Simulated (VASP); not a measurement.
Wanted: the native input for a VASP 6.6.1 run.

```yaml
Task: single point
Functional: PBE
Dispersion: D3(BJ)
Potentials_or_basis: VASP PAW PBE potentials, release 64 (Se, Ta_pv)
Cutoff: 400 eV
k_mesh: 12 × 12 × 1
Occupations: gaussian, width 0.05 eV
Spin: no spin polarisation
Dipole_correction: yes
Further_INCAR_settings: ALGO = Normal; EDIFF = 1e-06; NBANDS = 18; NELMDL = -8
```

The structure of TaSe2 lies in POSCAR:

```
TaSe2
1.0
    3.4711798160      0.0000000000      0.0000000000
   -1.7355899080      3.0061299010      0.0000000000
    0.0000000000      0.0000000000     26.7041870120
Se Ta
2 1
Direct
    0.3333333333      0.6666666667      0.4372365557
    0.3333333333      0.6666666667      0.5627634443
    0.6666666667      0.3333333333      0.5000000000
```

One way to write it, as run:

INCAR

```
PREC     = Accurate       # precision mode
ENCUT    = 400            # plane-wave cutoff, eV
EDIFF    = 1E-6           # SCF threshold, eV
ISMEAR   = 0              # smearing method
SIGMA    = 0.05           # smearing width, eV
LREAL    = False          # projectors in reciprocal space
LASPH    = True           # aspherical terms in the spheres
NELM     = 120            # most SCF steps
ALGO     = Normal         # electronic algorithm
ISIF     = 2              # what is computed and relaxed
LWAVE    = False          # write WAVECAR
LCHARG   = True           # write CHGCAR
LDIPOL   = True         
IDIPOL   = 3            
DIPOL    = 0.5 0.5 0.500
GGA      = PE             # functional
IVDW     = 12             # dispersion correction
LELF     = True           # ELF
LVHAR    = True         
LVACPOTAV= True         
NBANDS   = 18             # bands
GGA_COMPAT= False        
NELMDL   = -8
```

KPOINTS

```
Automatic mesh
0
Gamma
  12 12 1
```

Potentials or basis: VASP PAW PBE potentials, release 64 (Se, Ta_pv).

Launch:

```bash
$ cat potpaw_PBE.64/Se/POTCAR potpaw_PBE.64/Ta_pv/POTCAR > POTCAR
$ mpirun -np 1 vasp_std > vasp.out
```

Results of the run:

| Quantity | Value |
| --- | --- |
| Largest force | 0.069 eV/Å |
| Dispersion energy per atom | -0.309 eV |

Run time: 2.2 min on 1 thread of Intel(R) Xeon(R) Platinum 8259CL CPU @ 2.50GHz (Skylake/Cascade Lake), on a shared host, peak memory 0.34 GiB.
